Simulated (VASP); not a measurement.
# BeTe (gw) (Imm2) in VASP: further runs, part 2 of 2

VASP 6.6.1.

### 3 Single point, PBEsol

The input, INCAR:

```
SYSTEM = BeTe
PREC     = Accurate       ! precision mode
ENCUT    = 600            ! plane-wave cutoff, eV
EDIFF    = 1E-6           ! SCF threshold, eV
ISMEAR   = 0              ! smearing method
SIGMA    = 0.01           ! smearing width, eV
LREAL    = .FALSE.        ! projectors in reciprocal space
LASPH    = .TRUE.         ! aspherical terms in the spheres
NELM     = 120            ! most SCF steps
ALGO     = Normal         ! electronic algorithm
ISIF     = 2              ! what is computed and relaxed
LWAVE    = .FALSE.        ! write WAVECAR
LCHARG   = .FALSE.        ! write CHGCAR
GGA      = PS             ! functional
NBANDS   = 11             ! bands
GGA_COMPAT= .FALSE.
```

The input, KPOINTS:

```
regular mesh
0
G
  4 4 4
  0 0 0
```

The input, POSCAR:

```
BeTe
1.0
   -0.0143700082      2.7888919042      2.8133018071
    2.7888919042     -0.0143700082      2.8133018071
    2.7745218960      2.7745218960      0.0000000000
Be Te
1 1
Direct
   -0.0006746737     -0.0006746737      0.0006746737
    0.2506746737      0.2506746737      0.2493253263
```

Potentials or basis: VASP PAW PBE potentials, release 64 (Be, Te).

Command:

```
$ cat potpaw_PBE.64/Be/POTCAR potpaw_PBE.64/Te/POTCAR > POTCAR
$ mpirun -np 1 vasp_std > vasp.out
```

OUTCAR:

```text
SYSTEM = BeTe
   PREC = Accurate
   ENCUT = 600
   EDIFF = 1E-6
   ISMEAR = 0
   LREAL = .FALSE.
   LASPH = .TRUE.
   NELM = 120
   ISIF = 2
   GGA = PS

 ion  position               nearest neighbor table
   1  0.999  0.999  0.001-   2 2.42   2 2.42   2 2.43   2 2.43
   2  0.251  0.251  0.249-   1 2.42   1 2.42   1 2.43   1 2.43

  LATTYP: Found a body centered orthorhombic cell.
 ALAT       =     3.9237664944
 B/A-ratio  =     1.0103585473
 C/A-ratio  =     1.4339802387

  Lattice vectors:

 A1 = (   0.0143700082,  -2.7888919042,  -2.8133018071)
 A2 = (  -0.0143700082,   2.7888919042,  -2.8133018071)
 A3 = (   2.7888919042,  -0.0143700082,   2.8133018071)

Analysis of symmetry for initial positions (statically):
=====================================================================
 Subroutine PRICEL returns:
 Original cell was already a primitive cell.

 Routine SETGRP: Setting up the symmetry group for a
 body centered orthorhombic supercell.

 Subroutine GETGRP returns: Found  4 space group operations
 (whereof  4 operations were pure point group operations)
 out of a pool of  8 trial point group operations.

The static configuration has the point symmetry C_2v.

Analysis of symmetry for dynamics (positions and initial velocities):
=====================================================================
 Subroutine PRICEL returns:
 Original cell was already a primitive cell.

 Routine SETGRP: Setting up the symmetry group for a
 body centered orthorhombic supercell.

 Subroutine GETGRP returns: Found  4 space group operations
 (whereof  4 operations were pure point group operations)
 out of a pool of  8 trial point group operations.

The dynamic configuration has the point symmetry C_2v.

 Subroutine INISYM returns: Found  4 space group operations
 (whereof  4 operations are pure point group operations),
 and found     1 'primitive' translations

----------------------------------------------------------------------------------------

                                     Primitive cell

[... 110 lines left out ...]
   AEXX    =    0.0000 exact exchange contribution
   IVDW    =     0    specifies the selected vdW correction
   LEPSILON=     F    determine dielectric tensor
   LRPA    =     F    only Hartree local field effects (RPA)
 non-spin polarized calculation
 Gauss-broadening in eV      SIGMA  =   0.01
  energy-cutoff  :      600.00
  volume of cell :       43.76
 maximum number of plane-waves:      1468
   NGX = 15   NGY = 15   NGZ = 15

 number of electron       8.0000000 magnetization

 Free energy of the ion-electron system (eV)
  ---------------------------------------------------
  ext. energy  EPLUGINS =         0.00000000
  ---------------------------------------------------
  free energy    TOTEN  =        -8.12954778 eV

  energy without entropy =       -8.12954778  energy(sigma->0) =       -8.12954778

 E-fermi :   5.3982     XC(G=0):  -9.2709

 val. band max:        5.3178821308   @ k =   0.0000   0.0000   0.0000
 cond. band min:       7.0251036103   @ k =   0.5000  -0.0000   0.5000
 fundamental gap:      1.7072214795
 Fermi energy:         5.3982213961

 k-point     1 :       0.0000    0.0000    0.0000
  band No.  band energies     occupation
      1      -7.2119      2.00000
      2       5.2228      2.00000
      3       5.2277      2.00000
      4       5.3179      2.00000
      5       8.7686      0.00000
      6       8.8154      0.00000
      7       8.8688      0.00000
      8       9.1517      0.00000
      9      13.4678      0.00000
     10      15.4386      0.00000
     11      15.6190      0.00000
[... 225 lines left out ...]
 k-point    18 :      -0.2500    0.2500    0.5000
  band No.  band energies     occupation
      1      -5.2455      2.00000
      2       0.5814      2.00000
      3       1.4050      2.00000
      4       1.9131      2.00000
      5      10.3661      0.00000
      6      10.6546      0.00000
      7      10.7331      0.00000
      8      11.4318      0.00000
      9      16.3221      0.00000
     10      17.1566      0.00000
     11      18.2442      0.00000

------------------------ aborting loop because EDIFF is reached ----------------------------------------

  FORCE on cell =-STRESS in cart. coord.  units (eV):
  Direction    XX          YY          ZZ          XY          YZ          ZX
  --------------------------------------------------------------------------------------
  -------------------------------------------------------------------------------------
  Total        0.3506091      0.3506091      0.2030295      0.1463916      0.0000000      0.0000000
  in kB       12.8361752     12.8361752      7.4331282      5.3595533      0.0000000      0.0000000
  external PRESSURE =      11.0351596 kB  Pullay stress =       0.0000000 kB

 VOLUME and BASIS-vectors are now :
 -----------------------------------------------------------------------------
  energy-cutoff  :      600.00
  volume of cell :       43.76
      direct lattice vectors                 reciprocal lattice vectors
    -0.014370008  2.788891904  2.813301807    -0.178363641  0.178363641  0.177727110
     2.788891904 -0.014370008  2.813301807     0.178363641 -0.178363641  0.177727110
     2.774521896  2.774521896  0.000000000     0.180211229  0.180211229 -0.177727110

 POSITION                                       TOTAL-FORCE (eV/Angst)
 -----------------------------------------------------------------------------------
      2.77452      2.77452      5.62281         0.000000      0.000000      0.002218
      1.38726      1.38726      1.41045        -0.000000     -0.000000     -0.002218
 -----------------------------------------------------------------------------------
    total drift:                                0.000000      0.000000     -0.000226

  FREE ENERGIE OF THE ION-ELECTRON SYSTEM (eV)
  ---------------------------------------------------
  free  energy   TOTEN  =        -8.1295477846 eV

  energy  without entropy=       -8.1295477846  energy(sigma->0) =       -8.12954778
```

It used 29 s of CPU time on 1 thread of AMD EPYC 7R13 Processor (Zen 3), with other jobs on the host.

Results:

| Quantity | Value |
| --- | --- |
| Free energy | -8.1295 eV |
| Pressure | 1.1 GPa |
| Band gap on the k mesh | 1.71 eV, indirect (least direct gap 3.45 eV) |

Forces on the atoms (eV/Å):
```
Be   0.000  0.000  0.002
Te   0.000  0.000 -0.002
```

Caveat: the k points lie up to 0.49 Å⁻¹ apart; the PAW data sets were made with another functional, which shifts forces and pressure a little; spin-orbit coupling is left out, which moves the levels of the heavy elements. A k mesh can miss the band edges.
